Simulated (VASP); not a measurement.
# Ti16PO31 (a cell with a defect) in VASP: electric field gradients with revPBE

Aim: the electric field gradients of Ti16PO31 (a cell with a defect) with revPBE.

Program: VASP 6.6.1. These are calculated values, not measurements. Logs are shortened: lines on timing, memory, paths and dates and some standing lists are left out, and cuts for length are marked.

## (1) The cell of the first run

The cell holds a defect, 48 atoms: a = 8.573 Å, b = 7.778 Å, c = 8.573 Å, α = 111.91°, β = 111.11°, γ = 109.39°.

## (2) Electric field gradients, revPBE

Input file INCAR:

```
SYSTEM = Ti16PO31
PREC     = Accurate       ! precision mode
ENCUT    = 520            ! plane-wave cutoff, eV
EDIFF    = 1E-8           ! SCF threshold, eV
ISMEAR   = -1             ! smearing method
SIGMA    = 0.01           ! smearing width, eV
LREAL    = Auto         
LASPH    = .True.         ! aspherical terms in the spheres
NELM     = 100            ! most SCF steps
ALGO     = Normal         ! electronic algorithm
ISIF     = 2              ! what is computed and relaxed
LWAVE    = .False.        ! write WAVECAR
LCHARG   = .False.        ! write CHGCAR
GGA      = RE             ! functional
LEFG     = .True.       
NELECT   = 384.0        
NBANDS   = 222            ! bands
```

Input file KPOINTS:

```
Automatic mesh
0
Gamma
  3 3 3
  0 0 0
```

Input file POSCAR:

```
Ti16PO31
1.0
   -5.2971993865      4.8490000000      4.6827502206
    3.8808006135     -4.8490000000      4.6827502206
    5.2971993865      4.8490000000     -4.6827502206
Ti O P
16 31 1
Direct
    0.1315000000      0.2635000000      0.1770000000
    0.6315000000      0.7635000000      0.1770000000
    0.6315000000      0.2635000000      0.6770000000
    0.1315000000      0.7635000000      0.6770000000
    0.4135000000      0.4865000000      0.6180000000
    0.9135000000      0.9865000000      0.6180000000
    0.9135000000      0.4865000000      0.1180000000
    0.4135000000      0.9865000000      0.1180000000
    0.8685000000      0.7365000000      0.8230000000
    0.3685000000      0.2365000000      0.8230000000
    0.3685000000      0.7365000000      0.3230000000
    0.8685000000      0.2365000000      0.3230000000
    0.5865000000      0.5135000000      0.3820000000
    0.0865000000      0.0135000000      0.3820000000
    0.0865000000      0.5135000000      0.8820000000
    0.5865000000      0.0135000000      0.8820000000
    0.3145000000      0.1690000000      0.2015000000
    0.8145000000      0.6690000000      0.2015000000
    0.8145000000      0.1690000000      0.7015000000
    0.3145000000      0.6690000000      0.7015000000
    0.5325000000      0.5810000000      0.8955000000
    0.0325000000      0.0810000000      0.8955000000
    0.0325000000      0.5810000000      0.3955000000
    0.5325000000      0.0810000000      0.3955000000
    0.6855000000      0.8310000000      0.7985000000
    0.1855000000      0.3310000000      0.7985000000
    0.1855000000      0.8310000000      0.2985000000
    0.6855000000      0.3310000000      0.2985000000
    0.4675000000      0.4190000000      0.1045000000
    0.9675000000      0.9190000000      0.1045000000
    0.9675000000      0.4190000000      0.6045000000
    0.4675000000      0.9190000000      0.6045000000
    0.0950000000      0.9440000000      0.5760000000
    0.0950000000      0.4440000000      0.0760000000
    0.5950000000      0.9440000000      0.0760000000
    0.1320000000      0.3060000000      0.4010000000
    0.6320000000      0.8060000000      0.4010000000
    0.6320000000      0.3060000000      0.9010000000
    0.1320000000      0.8060000000      0.9010000000
    0.4050000000      0.5560000000      0.4240000000
    0.9050000000      0.0560000000      0.4240000000
    0.9050000000      0.5560000000      0.9240000000
    0.4050000000      0.0560000000      0.9240000000
    0.8680000000      0.6940000000      0.5990000000
    0.3680000000      0.1940000000      0.5990000000
    0.3680000000      0.6940000000      0.0990000000
    0.8680000000      0.1940000000      0.0990000000
    0.5950000000      0.4440000000      0.5760000000
```

Potentials or basis: VASP PAW PBE potentials, release 64 (Ti_sv, O, P).

The run is started by

```sh
cat potpaw_PBE.64/Ti_sv/POTCAR potpaw_PBE.64/O/POTCAR potpaw_PBE.64/P/POTCAR > POTCAR
mpirun -np 1 vasp_std > vasp.out
```

OUTCAR:

```text
SYSTEM = Ti16PO31
   PREC = Accurate
   ENCUT = 520
   EDIFF = 1E-8
   ISMEAR = -1
   LREAL = Auto
   LASPH = .True.
   NELM = 100
   ISIF = 2
   GGA = RE
   NELECT = 384.0

 ion  position               nearest neighbor table
   1  0.132  0.264  0.177-  36 1.82  47 1.92  17 1.92  22 1.93  34 1.96  40 2.11  30 2.27
   2  0.632  0.764  0.177-  37 1.82  46 1.92  18 1.92  21 1.93  35 1.96  41 2.11  29 2.27
   3  0.632  0.264  0.677-  38 1.82  45 1.92  19 1.92  24 1.93  48 1.96  42 2.11  32 2.27
   4  0.132  0.764  0.677-  39 1.82  44 1.92  20 1.92  23 1.93  33 1.96  43 2.11  31 2.27
   5  0.413  0.486  0.618-  48 1.82  40 1.92  21 1.92  20 1.93  36 1.96  45 2.11  25 2.27
   6  0.913  0.986  0.618-  33 1.82  41 1.92  22 1.92  19 1.93  37 1.96  44 2.11  26 2.27
[... 8 lines left out ...]
  15  0.087  0.514  0.882-  42 1.82  34 1.92  31 1.92  26 1.93  46 1.96  39 2.11  19 2.27
  16  0.587  0.014  0.882-  43 1.82  35 1.92  32 1.92  25 1.93  47 1.96  38 2.11  20 2.27
  17  0.315  0.169  0.202-   1 1.92   8 1.93  13 2.27
[... 15 lines left out ...]
  33  0.095  0.944  0.576-   6 1.82  14 1.92   4 1.96  10 2.11
  34  0.095  0.444  0.076-   7 1.82  15 1.92   1 1.96  11 2.11
  35  0.595  0.944  0.076-   8 1.82  16 1.92   2 1.96  12 2.11
  36  0.132  0.306  0.401-   1 1.82  12 1.92   5 1.96  14 2.11
  37  0.632  0.806  0.401-   2 1.82  11 1.92   6 1.96  13 2.11
  38  0.632  0.306  0.901-   3 1.82  10 1.92   7 1.96  16 2.11
  39  0.132  0.806  0.901-   4 1.82   9 1.92   8 1.96  15 2.11
  40  0.405  0.556  0.424-  13 1.82   5 1.92  11 1.96   1 2.11  48 2.32
  41  0.905  0.056  0.424-  14 1.82   6 1.92  12 1.96   2 2.11
  42  0.905  0.556  0.924-  15 1.82   7 1.92   9 1.96   3 2.11
  43  0.405  0.056  0.924-  16 1.82   8 1.92  10 1.96   4 2.11
  44  0.868  0.694  0.599-   9 1.82   4 1.92  13 1.96   6 2.11  48 2.38
  45  0.368  0.194  0.599-  10 1.82   3 1.92  14 1.96   5 2.11  48 2.38
  46  0.368  0.694  0.099-  11 1.82   2 1.92  15 1.96   8 2.11
  47  0.868  0.194  0.099-  12 1.82   1 1.92  16 1.96   7 2.11
  48  0.595  0.444  0.576-   5 1.82  13 1.92   3 1.96   9 2.11  40 2.32  45 2.38  44 2.38  24 2.41

  LATTYP: Found a base centered monoclinic cell.
 ALAT       =    12.1636775739
 B/A-ratio  =     0.7972917681
 C/A-ratio  =     0.7545415393
 COS(beta)  =    -0.6380965937

  Lattice vectors:

 A1 = (  -3.8808006135,  -4.8490000000,  -4.6827502206)
 A2 = (  -3.8808006135,   4.8490000000,  -4.6827502206)
 A3 = (   9.1780000000,   0.0000000000,   0.0000000000)

Analysis of symmetry for initial positions (statically):
=====================================================================
 Subroutine PRICEL returns:
 Original cell was already a primitive cell.

 Routine SETGRP: Setting up the symmetry group for a
 base centered monoclinic supercell.

 Subroutine GETGRP returns: Found  1 space group operations
 (whereof  1 operations were pure point group operations)
 out of a pool of  4 trial point group operations.

The static configuration has the point symmetry C_1 .

Analysis of symmetry for dynamics (positions and initial velocities):
=====================================================================
 Subroutine PRICEL returns:
 Original cell was already a primitive cell.

 Routine SETGRP: Setting up the symmetry group for a
 base centered monoclinic supercell.

 Subroutine GETGRP returns: Found  1 space group operations
 (whereof  1 operations were pure point group operations)
 out of a pool of  4 trial point group operations.

The dynamic configuration has the point symmetry C_1 .

 Subroutine INISYM returns: Found  1 space group operations
 (whereof  1 operations are pure point group operations),
 and found     1 'primitive' translations

----------------------------------------------------------------------------------------

                                     Primitive cell

  volume of cell :     416.8034

  direct lattice vectors                    reciprocal lattice vectors
    -5.297199386  4.849000000  4.682750221     0.000000000  0.103114044  0.106774860
     3.880800613 -4.849000000  4.682750221     0.108956200  0.000000000  0.123252936
[... 181 lines left out ...]
   ISMEAR =    -1;   SIGMA  =   0.01  broadening in eV -4-tet -1-fermi 0-gaus
   EFERMI_NEDOS =   21; number of points for ismear=-14 and -15
   IALGO  =     38    algorithm
   IMIX   =      4    mixing-type and parameters
     AMIX     =   0.40;   BMIX     =  1.00
     AMIX_MAG =   1.60;   BMIX_MAG =  1.00
  volume/ion in A,a.u.               =       8.68        58.60
  Fermi-wavevector in a.u.,A,eV,Ry     =   1.592972  3.010281 34.525600  2.537560
  Thomas-Fermi vector in A             =   2.691274
   LORBIT       =      0    0 simple, 1 ext, 2 COOP (PROOUT), +10 PAW based schemes
   GGA     = RE    functional components
   LHFCALC =     F    Hartree Fock is set to
   AEXX    =    0.0000 exact exchange contribution
   IVDW    =     0    specifies the selected vdW correction
   LEPSILON=     F    determine dielectric tensor
   LRPA    =     F    only Hartree local field effects (RPA)
 non-spin polarized calculation
  energy-cutoff  :      520.00
  volume of cell :      416.80
 maximum number of plane-waves:     11262
   NGX = 31   NGY = 29   NGZ = 31

 number of electron     383.9999932 magnetization

 Free energy of the ion-electron system (eV)
  ---------------------------------------------------
  ext. energy  EPLUGINS =         0.00000000
  ---------------------------------------------------
  free energy    TOTEN  =      -365.75909319 eV

  energy without entropy =     -365.75909319  energy(sigma->0) =     -365.75909319

 E-fermi :   8.7580     XC(G=0): -12.4914

 val. band max:        8.3883680106   @ k =   0.3333   0.0000  -0.0000
 cond. band min:       9.4190248716   @ k =   0.0000   0.0000   0.0000
 fundamental gap:      1.0306568610
 Fermi energy:         8.7580298254

 k-point     1 :       0.0000    0.0000    0.0000
  band No.  band energies     occupation
      1     -49.3338      2.00000
      2     -49.3119      2.00000
      3     -49.3000      2.00000
      4     -49.2876      2.00000
      5     -49.2822      2.00000
      6     -49.2773      2.00000
[... 2887 lines left out ...]
    203      10.3946      0.00000
    204      10.4304      0.00000
 [bands above 204 left out]

------------------------ aborting loop because EDIFF is reached ----------------------------------------

  FORCE on cell =-STRESS in cart. coord.  units (eV):
  Direction    XX          YY          ZZ          XY          YZ          ZX
  --------------------------------------------------------------------------------------
  -------------------------------------------------------------------------------------
  Total      122.8178688    154.0183570    156.2755129     -4.1226588     -7.7133966    -33.1223724
  in kB      472.1075146    592.0410805    600.7175074    -15.8473535    -29.6500219   -127.3212203
  external PRESSURE =     554.9553675 kB  Pullay stress =       0.0000000 kB

 VOLUME and BASIS-vectors are now :
 -----------------------------------------------------------------------------
  energy-cutoff  :      520.00
  volume of cell :      416.80
      direct lattice vectors                 reciprocal lattice vectors
    -5.297199386  4.849000000  4.682750221     0.000000000  0.103114044  0.106774860
     3.880800613 -4.849000000  4.682750221     0.108956200  0.000000000  0.123252936
     5.297199386  4.849000000 -4.682750221     0.108956200  0.103114044  0.016478076

 POSITION                                       TOTAL-FORCE (eV/Angst)
 -----------------------------------------------------------------------------------
      1.26361      0.21821      1.02084        -5.783260      0.524076      0.665671
      0.55541      0.21821      5.70359        -6.282834      0.628011      0.632232
      1.26361      5.06721      1.02084        -6.141053      6.902608     -3.500802
      5.85261      0.21821      1.02084        -5.892147      0.995515      0.762974
      2.97129      2.64271      1.32054        13.736353     -4.217103     -6.198799
      2.26309      2.64271      6.00329         6.205427      0.592428     -0.964151
[... 40 lines left out ...]
     -3.32067      3.74828      4.50949        -0.379803     -3.378557      1.255542
      1.62243      3.52522      2.16811        -8.999403      7.127996      2.421162
 -----------------------------------------------------------------------------------
    total drift:                                0.004829      0.004252      0.001133

  FREE ENERGIE OF THE ION-ELECTRON SYSTEM (eV)
  ---------------------------------------------------
  free  energy   TOTEN  =      -365.7590931911 eV

  energy  without entropy=     -365.7590931911  energy(sigma->0) =     -365.75909319

 Electric field gradients (V/A^2)
---------------------------------------------------------------------
 ion       V_xx      V_yy      V_zz      V_xy      V_xz      V_yz
---------------------------------------------------------------------
   1     -17.702   -41.048    58.750   -27.910    41.268     7.063
   2     -18.206   -41.298    59.504   -28.635    42.015     7.596
   3      -2.864   -43.860    46.724   -15.482    33.542    34.677
   4     -17.261   -42.258    59.519   -24.364    42.789     6.383
   5     -17.045   -42.876    59.922    35.452    40.210    -9.617
   6     -18.499   -41.206    59.705    28.925    42.438    -6.219
[... 40 lines left out ...]
  47     -11.009    21.302   -10.292   -12.479    -1.660     9.313
  48      31.796   -18.679   -13.117    12.794    25.965    21.096
---------------------------------------------------------------------

 Electric field gradients after diagonalization (V/A^2)
 (convention: |V_zz| > |V_xx| > |V_yy|)
----------------------------------------------------------------------
 ion       V_xx      V_yy      V_zz     asymmetry (V_yy - V_xx)/ V_zz
----------------------------------------------------------------------
   1     -67.000    -9.975    76.975       0.741
   2     -68.389    -9.670    78.059       0.752
   3     -66.733    -2.477    69.210       0.928
   4     -64.398   -14.363    78.761       0.635
   5     -75.280    -2.054    77.334       0.947
   6     -68.343   -10.276    78.619       0.739
[... 40 lines left out ...]
  47     -15.864   -11.990    27.854       0.139
  48     -38.255   -11.716    49.971       0.531
----------------------------------------------------------------------

           NMR quadrupolar parameters

 Cq : quadrupolar parameter    Cq=e*Q*V_zz/h
 eta: asymmetry parameters     (V_yy - V_xx)/ V_zz
 Q  : nuclear electric quadrupole moment in mb (millibarn)
----------------------------------------------------------------------
 ion       Cq(MHz)       eta       Q (mb)
----------------------------------------------------------------------
   1       0.186       0.741       1.000
   2       0.189       0.752       1.000
   3       0.167       0.928       1.000
   4       0.190       0.635       1.000
   5       0.187       0.947       1.000
   6       0.190       0.739       1.000
[... 40 lines left out ...]
  47       0.067       0.139       1.000
  48       0.121       0.531       1.000
----------------------------------------------------------------------
```

Wall time 2.3 h (1 thread of Intel Xeon 6975P-C (Granite Rapids), shared host); peak memory 1.1 GiB.

What came out:

| Item | Value |
| --- | --- |
| Free energy | -365.7591 eV |
| Largest force | 15.649 eV/Å |
| Largest electric field gradient by atom | Ti +77.0, +78.1, +69.2, +78.8, +77.3, +78.6, +78.9, -59.0, +77.4, +80.1, +79.4, +84.9, +78.2, +77.2, +76.5 (each value once); O -35.5, +40.4, -37.8, +38.3, -40.4, +43.1, +38.9, -41.3, -39.1, +39.4, +39.8, +37.7, -35.9, +38.5, +45.5, +28.7, +28.4, +28.3, +30.9, +32.2, +26.1, +38.7, +32.0, +29.7, +28.9, +19.9, +28.2, +27.9 (each value once); P +50.0 V/Å² |

Forces in eV/Å, atoms in the order of the input:
```
Ti  -5.783  0.524  0.666
Ti  -6.283  0.628  0.632
Ti  -6.141  6.903 -3.501
Ti  -5.892  0.996  0.763
Ti  13.736 -4.217 -6.199
Ti   6.205  0.592 -0.964
Ti   5.734  0.256 -0.755
Ti   5.601  0.474 -0.835
Ti   7.323  1.385  1.495
Ti   6.016 -0.499 -0.572
Ti   5.968 -0.344 -0.994
Ti   5.884 -0.517 -0.649
Ti  -7.958 -6.397  6.868
Ti  -5.865 -0.854  0.901
Ti  -5.786 -0.947  0.601
Ti  -6.270 -0.906  0.796
O    1.503  0.152  1.012
O    1.821  0.128  1.155
O    1.156  0.616  1.403
O    2.915 -0.641  1.257
O   -0.921  0.426 -1.444
O   -1.621  0.055 -0.884
O   -1.862 -0.030 -1.146
O   -1.981 -0.292 -0.886
O   -0.805 -0.391 -0.846
O   -1.780 -0.095 -1.135
O   -1.827  0.003 -1.089
O   -2.028  0.148 -1.239
O    1.143 -0.748  1.118
O    2.360  0.278  1.045
O    1.569 -0.081  1.119
O    1.578 -0.030  0.814
O   -0.467  3.406  1.258
O   -0.393  3.461  1.215
O   -0.290  3.427  1.195
O    0.189  2.926 -1.487
O    0.607  3.161 -0.952
O    0.915  3.712 -1.479
O    0.192  3.723 -0.972
O    0.770 -4.626 -1.104
O    0.397 -3.408 -1.179
O    0.578 -2.278 -1.192
O    0.489 -3.374 -1.253
O   -0.692 -3.542  2.295
O   -0.277 -3.481  0.245
O   -0.350 -3.432  1.224
O   -0.380 -3.379  1.256
P   -8.999  7.128  2.421
```

Electric field gradients, principal values (V/Å²):
```
 atom    least   middle  greatest (by size)
 1 Ti   -9.975  -67.000              76.975
 2 Ti   -9.670  -68.389              78.059
 3 Ti   -2.477  -66.733              69.210
 4 Ti  -14.363  -64.398              78.761
 5 Ti   -2.054  -75.280              77.334
 6 Ti  -10.276  -68.343              78.619
 7 Ti  -13.486  -65.285              78.771
 8 Ti  -13.771  -65.154              78.924
 9 Ti    0.125   58.922             -59.048
10 Ti  -11.691  -65.699              77.389
11 Ti  -12.387  -67.716              80.103
12 Ti  -13.683  -65.674              79.357
13 Ti  -27.979  -56.939              84.918
14 Ti  -13.237  -64.963              78.200
15 Ti   -9.890  -67.352              77.241
16 Ti  -10.797  -65.685              76.481
 17 O    1.030   34.429             -35.459
 18 O   -0.039  -40.383              40.422
 19 O    3.387   34.459             -37.847
 20 O   -2.441  -35.826              38.267
 21 O    2.636   37.753             -40.390
 22 O  -10.022  -33.053              43.075
 23 O   -0.231  -38.689              38.921
 24 O   13.156   28.157             -41.312
 25 O    1.114   38.000             -39.113
 26 O   -0.580  -38.790              39.370
 27 O   -1.406  -38.427              39.833
 28 O   -6.181  -31.509              37.690
 29 O   -0.553  -38.336              38.889
 30 O    0.213   35.678             -35.891
 31 O   -2.312  -36.138              38.450
 32 O  -13.682  -31.858              45.539
 33 O  -12.556  -16.190              28.746
 34 O  -12.007  -16.418              28.425
 35 O  -12.371  -15.892              28.262
 36 O  -12.317  -16.074              28.390
 37 O  -13.927  -16.949              30.876
 38 O   -9.910  -22.315              32.225
 39 O   -9.868  -16.250              26.119
 40 O  -13.625  -25.035              38.660
 41 O  -12.276  -16.158              28.434
 42 O  -15.009  -16.950              31.959
 43 O  -12.955  -16.718              29.673
 44 O   -0.917  -28.011              28.928
 45 O   -0.082  -19.809              19.891
 46 O  -11.517  -16.689              28.206
 47 O  -11.990  -15.864              27.854
 48 P  -11.716  -38.255              49.971
```

Caveat: the cell carries a net charge on a neutralising background, which shifts energy and pressure; the cell is charged against a uniform background, so pressure and absolute levels hang on convention; without QUAD_EFG the Cq values of the log hold for a quadrupole moment of 1 mb, not for the nuclei; the PAW data sets were made with another functional, which shifts forces and pressure a little.
